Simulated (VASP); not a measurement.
Input of a VASP 6.6.1 run:

INCAR

```
SYSTEM = La3N
PREC = Accurate
ENCUT = 520
EDIFF = 1E-6
ISMEAR = 0
SIGMA = 0.1
LREAL = .False.
LASPH = .True.
NELM = 100
ALGO = Normal
ISIF = 2
LWAVE = .False.
LCHARG = .False.
GGA = PE
NBANDS = 27
```

KPOINTS

```
Automatic mesh
0
Gamma
  6 6 4
  0 0 0
```

File POSCAR:

```
La3N
1.0
    5.0231688100      0.0000000000      0.0000000000
   -2.5115844000      4.3501917900      0.0000000000
    0.0000000000      0.0000000000      4.7386894500
La N
3 1
Direct
    0.3333333300      0.6666666700      0.5000000000
    0.6666666700      0.3333333300      0.5000000000
    0.0000000000      0.0000000000      0.0000000000
    0.0000000000      0.0000000000      0.5000000000
```

Potentials or basis: VASP PAW PBE potentials, release 64 (La, N).

The run is started by

```bash
$ cat potpaw_PBE.64/La/POTCAR potpaw_PBE.64/N/POTCAR > POTCAR
$ mpirun -np 1 vasp_std > vasp.out
```

Task: What does it give for the pressure?

Result: 4.9 GPa.

Task: Estimate the band gap on the k mesh.

Result: Zero (bands 19 and 20 overlap by 0.90 eV).

Stress tensor (GPa, compression positive):
```
3.54 0.00 0.00
0.00 3.54 0.00
0.00 0.00 7.64
```

Caveat: the cell stands under pressure; spin-orbit coupling is left out, which moves the levels of the heavy elements.

Run time: the PBE single point behind this (4 atoms in its input) took 2.9 min (wall time) on one MPI rank of Intel Xeon 8259CL. The host was shared with other jobs, which can slow a run.
